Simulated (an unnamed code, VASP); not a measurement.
**AgAu: VASP beside the unnamed code**

File INCAR:

```
SYSTEM = AgAu
ALGO = Normal ; EDIFF = 1E-6
ENCUT = 520 ; GGA = CA
ISIF = 2 ; ISMEAR = -1
LASPH = .TRUE. ; LCHARG = .FALSE.
LREAL = .FALSE. ; LWAVE = .FALSE.
NBANDS = 18 ; NELM = 60
PREC = Accurate ; SIGMA = 0.05
```

The input KPOINTS:

```
k-points
0
G
  14 14 14
  0 0 0
```

POSCAR

```
AgAu
1.0
    1.1568882568      0.6679297465      3.7547123121
   -1.1568882568      0.6679297465      3.7547123121
    0.0000000000     -1.3358594930      3.7547123121
Ag Au
1 1
Direct
    0.0000000000      0.0000000000      0.0000000000
    0.5000000000      0.5000000000      0.5000000000
```

Input for the unnamed code:

```yaml
crystal:
  lattice:
    - [1.1568882568, 0.6679297465, 3.7547123121]
    - [-1.1568882568, 0.6679297465, 3.7547123121]
    - [0.0, -1.335859493, 3.7547123121]
  atoms:
    - { symbol: Ag, position: [0.0, 0.0, 0.0] }
    - { symbol: Au, position: [0.5, 0.5, 0.5] }
kpoints:
  mp_grid: { grid: [14, 14, 14] }
  band_path:
    path:
      - [0.0, 0.0, 0.0]
      - [0.5, 0.5, 0.5]
      - [0.8122365143, 0.1877634857, 0.5]
      - [0.5, -0.1877634857, 0.1877634857]
      - [0.5, 0.0, 0.0]
      - [0.0, 0.0, 0.0]
      - [0.3438817429, -0.3438817429, 0.0]
      - [0.6561182571, 0.0, 0.3438817429]
      - [0.5, 0.0, 0.5]
    npoints: 6
scf:
  occupations: { method: fermi_dirac, width: 0.05 }
hamiltonian:
  xc: lda
  pseudopotentials: { kind: all_electron, lapw: { basis_error: 0.001 } }
output:
  forces: true
  stress: true
  eigenvalues: true
  populations: true
```

Change from the starting cell: volume scaled by 0.5, LAPW.

Alike in both runs: task single point; functional LDA; k mesh 14 × 14 × 14; occupations fermi-dirac, width 0.05 eV; no spin polarisation.

```csv
,VASP,unnamed code
version,VASP 6.6.1,unnamed code
potentials or method,"VASP PAW LDA potentials, release 64 (Ag, Au), cutoff 520 eV","all-electron LAPW, scalar-relativistic"
```

VASP gave:

| Quantity | Value |
| --- | --- |
| pressure (GPa) | 574.4 |
| traceless stress, the component that is largest in VASP (GPa) | 4.52 |

Question: Which values does the unnamed code return?

Answer: Pressure (GPa): 564.8; traceless stress, the component that is largest in VASP (GPa): 4.98.

LDA's correlation is that of Perdew and Zunger in VASP and of Perdew and Wang (1992) in the unnamed code. Both programs put the cell under a high pressure, so it lies far from rest at this level. The unnamed code ran all-electron here, and VASP with PAW potentials.

Spin-orbit coupling is off throughout. Noted on VASP's run: the cell as given lies far from equilibrium.

How long it took:

- unnamed code: 85 s of wall time on 1 thread of an Intel Xeon 6975P-C (Granite Rapids), started by `dft run input.yaml --threads 1 --pin off --max-ram 2048MiB --backend cpu --events-out ev --progress --plain --runs-dir out`.

Each time is that of a single run on a shared host, so it is rough. A time includes anything else that the run computed. The unnamed code was a development build. These times show the scale of the cost.
